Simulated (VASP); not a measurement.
A run of VASP 6.6.1 is set up as follows.

The input INCAR:

```
PREC = Accurate
ENCUT = 520
EDIFF = 1E-6
ISMEAR = -1
SIGMA = 0.02
LREAL = False
LASPH = True
NELM = 60
ALGO = Normal
ISIF = 2
LWAVE = False
LCHARG = False
LDIPOL = True
IDIPOL = 3
DIPOL = 0.5 0.5 0.303
GGA = PE
NBANDS = 18
```

File KPOINTS:

```
regular mesh
0
Gamma
  12 12 1
```

The input POSCAR:

```
PtS2
1.0
    3.4318631298      0.0000000000      0.0000000000
   -1.7159315649      2.9720806527      0.0000000000
    0.0000000000      0.0000000000     29.6849614792
Pt S
1 2
Direct
    0.0000000000      0.0000000000      0.3031838194
    0.3333333333      0.6666666667      0.3469416179
    0.6666666667      0.3333333333      0.2594260209
```

Potentials or basis: VASP PAW PBE potentials, release 64 (Pt, S).

Run with:

```console
$ cat potpaw_PBE.64/Pt/POTCAR potpaw_PBE.64/S/POTCAR > POTCAR
$ mpirun -np 1 vasp_std > vasp.out
```

(1) Estimate the band gap on the k mesh.

(2) What does it give for the largest force?

Answers

(1) 1.80 eV, indirect (least direct gap 2.03 eV).

(2) 0.129 eV/Å.

Caveat: the cell differs from its parent crystal (strain -3.0%); spin-orbit coupling is left out, which moves the levels of the heavy elements.

The PBE single point behind this (3 atoms in its input) took 1.7 min of wall time on one MPI rank of AMD EPYC 9R45 (Zen 5). The host was shared, so the time is rough.
